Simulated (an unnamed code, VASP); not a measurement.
## Tl2Hg in VASP and in the unnamed code

The input INCAR:

```
SYSTEM = Tl2Hg
PREC = Accurate
ENCUT = 550
EDIFF = 1E-7
ISMEAR = 0
SIGMA = 0.1
LREAL = .FALSE.
LASPH = .TRUE.
NELM = 120
ALGO = Normal
ISIF = 3
LWAVE = .FALSE.
LCHARG = .FALSE.
GGA = PE
IBRION = 2
NSW = 90
EDIFFG = -0.04
GGA_COMPAT = .FALSE.
NELMIN = 4
```

File KPOINTS:

```
regular mesh
0
G
  4 4 4
  0 0 0
```

POSCAR

```
Tl2Hg
1.0
    0.0000000000      4.3791087457      4.3791087457
    4.3791087457      0.0000000000      4.3791087457
    4.3791087457      4.3791087457      0.0000000000
Tl Hg
4 2
Direct
    0.6250000000      0.6250000000      0.6250000000
    0.1250000000      0.6250000000      0.6250000000
    0.6250000000      0.6250000000      0.1250000000
    0.6250000000      0.1250000000      0.6250000000
    0.0000000000      0.0000000000      0.0000000000
    0.2500000000      0.2500000000      0.2500000000
```

Input for the unnamed code:

```yaml
crystal:
  lattice:
    - [0.0, 4.3791087457, 4.3791087457]
    - [4.3791087457, 0.0, 4.3791087457]
    - [4.3791087457, 4.3791087457, 0.0]
  atoms:
    - { symbol: Tl, position: [0.625, 0.625, 0.625] }
    - { symbol: Tl, position: [0.125, 0.625, 0.625] }
    - { symbol: Tl, position: [0.625, 0.625, 0.125] }
    - { symbol: Tl, position: [0.625, 0.125, 0.625] }
    - { symbol: Hg, position: [0.0, 0.0, 0.0] }
    - { symbol: Hg, position: [0.25, 0.25, 0.25] }
basis:
  ecutwfc: 420
kpoints:
  mp_grid: { grid: [4, 4, 4] }
hamiltonian:
  xc: pbe
scf:
  occupations: { method: gaussian, width: 0.1 }
  lower_state_search: "off"
output:
  forces: true
  stress: true
  eigenvalues: true
relax:
  adjacent_minimum: "off"
  f_tol: 0.04
  max_steps: 70
  cell: { stress_tol: 0.4 }
```

Alike in both runs: task relaxation of cell and atoms; functional PBE; k mesh 4 × 4 × 4; occupations gaussian, width 0.1 eV; no spin polarisation.

|  | VASP | unnamed code |
| --- | --- | --- |
| version | VASP 6.6.1 | unnamed code |
| potentials or method | VASP PAW PBE potentials, release 64 (Tl_d, Hg_sv_GW), cutoff 550 eV | scalar-relativistic, plane waves, PAW |
| valence electrons in the cell | 92 | 92 |

VASP gave:

* gap on the k mesh at the Fermi level, each at its own relaxed structure (eV): none
* relaxed volume (Å³/atom): 32.66
* relaxed length of the cell vector where the two differ most in proportion (Å): 6.520

**Question.** Estimate the unnamed code's values.

**Answer.** gap on the k mesh at the Fermi level, each at its own relaxed structure (eV): none; relaxed volume (Å³/atom): 32.83; relaxed length of the cell vector where the two differ most in proportion (Å): 6.531.

A gap of «none» marks a metal or a gap that the smearing closes.

Neither program's run includes spin-orbit coupling. Noted on VASP's run: the volume moved by over 15 %.

Time and hardware:

|  | VASP | unnamed code |
| --- | --- | --- |
| wall time | not given | 14 s |
| run on | 1 core | 1 thread |
| processor | Intel Xeon Platinum 8259CL (Skylake/Cascade Lake) | Arm Neoverse V2 |
| launch command | `mpirun -np 1 vasp_std > vasp.out` | `dft run input.yaml --threads 1 --pin off --max-ram 2560MiB --backend cpu --events-out ev --progress --plain --runs-dir out` |

Each time is that of a single run on a host shared with other jobs, which can slow it. The unnamed code's time covers its whole relaxation, of 4 steps. The unnamed code was a development build. These times show the scale of the cost.
